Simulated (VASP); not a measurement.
Input of a VASP 6.6.1 run:

The input INCAR:

```
PREC = Accurate ; ENCUT = 520
EDIFF = 1E-6 ; ISMEAR = 0
SIGMA = 0.15 ; LREAL = False
LASPH = True ; NELM = 60
ALGO = Fast ; ISIF = 2
LWAVE = False ; LCHARG = False
NBANDS = 16
```

KPOINTS

```
regular mesh
0
Gamma
  10 10 6
```

File POSCAR:

```
CsRb
1.0
    2.9467278666     -4.1255580511      0.0000000000
    2.9467278666      4.1255580511      0.0000000000
    0.0000000000      0.0000000000      8.6416382206
Cs Rb
1 1
Direct
    0.0000000000      0.0000000000      0.0000000000
    0.5000000000      0.5000000000      0.5000000000
```

Potentials or basis: VASP PAW LDA potentials, release 64 (Cs_sv, Rb_sv).

Run with:

```console
$ cat potpaw_LDA.64/Cs_sv/POTCAR potpaw_LDA.64/Rb_sv/POTCAR > POTCAR
$ mpirun -np 1 vasp_std > vasp.out
```

Q: Predict the band gap on the k mesh.

A: Zero (bands 9 and 10 overlap by 1.90 eV).

Q: Estimate the pressure.

A: -0.4 GPa.

Stress tensor (GPa, compression positive):
```
-0.41  0.00  0.00
 0.00 -0.35  0.00
 0.00  0.00 -0.49
```

Caveat: the cell differs from its parent crystal (strain -0.030 along x and y, +0.030 along z); spin-orbit coupling is left out, which moves the levels of the heavy elements.

Cost: the LDA single point behind this (2 atoms in its input) took 2.2 min of wall time on one MPI rank of Intel Xeon 6975P-C (Granite Rapids). The host was shared, so the time is rough.
